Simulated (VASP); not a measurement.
Set up this calculation in VASP 6.6.1, as the native input.

| Property | Result |
| --- | --- |
| Task | single point |
| Functional | PBE |
| Potentials or basis | VASP PAW PBE potentials, release 64 (Cu, O) |
| Cutoff | 600 eV |
| k mesh | 8 × 8 × 8 |
| Occupations | gaussian, width 0.02 eV |
| Spin | no spin polarisation |
| Dipole correction | no |
| Further INCAR settings | ALGO = Normal; EDIFF = 1e-06; NBANDS = 37 |

The structure of Cu2O lies in POSCAR:

```
Cu2O
1.0
    4.3408006628      0.0000000000      0.0000000000
    0.0000000000      4.3408006628      0.0000000000
    0.0000000000      0.0000000000      4.3408006628
Cu O
4 2
Direct
    0.2500000000      0.2500000000      0.2500000000
    0.2500000000      0.7500000000      0.7500000000
    0.7500000000      0.7500000000      0.2500000000
    0.7500000000      0.2500000000      0.7500000000
    0.0000000000      0.0000000000      0.0000000000
    0.5000000000      0.5000000000      0.5000000000
```

The input as run:

INCAR

```
  PREC = Accurate
  ENCUT = 600
  EDIFF = 1E-6
  ISMEAR = 0
  SIGMA = 0.02
  LREAL = False
  LASPH = True
  NELM = 120
  ALGO = Normal
  ISIF = 2
  LWAVE = False
  LCHARG = False
  GGA = PE
  NBANDS = 37
  GGA_COMPAT = False
```

KPOINTS

```
regular mesh
0
Gamma
  8 8 8
```

Potentials or basis: VASP PAW PBE potentials, release 64 (Cu, O).

The run is started by

```bash
$ cat potpaw_PBE.64/Cu/POTCAR potpaw_PBE.64/O/POTCAR > POTCAR
$ mpirun -np 1 vasp_std > vasp.out
```

Results of the run:

```
Pressure               : -2.5 GPa
Band gap on the k mesh : 0.42 eV
```

Caveat: semilocal functionals underestimate gaps, and a narrow one can read as zero.

Wall time 3 min on 1 thread of Intel Xeon 8259CL (shared host), peak memory 0.26 GiB.
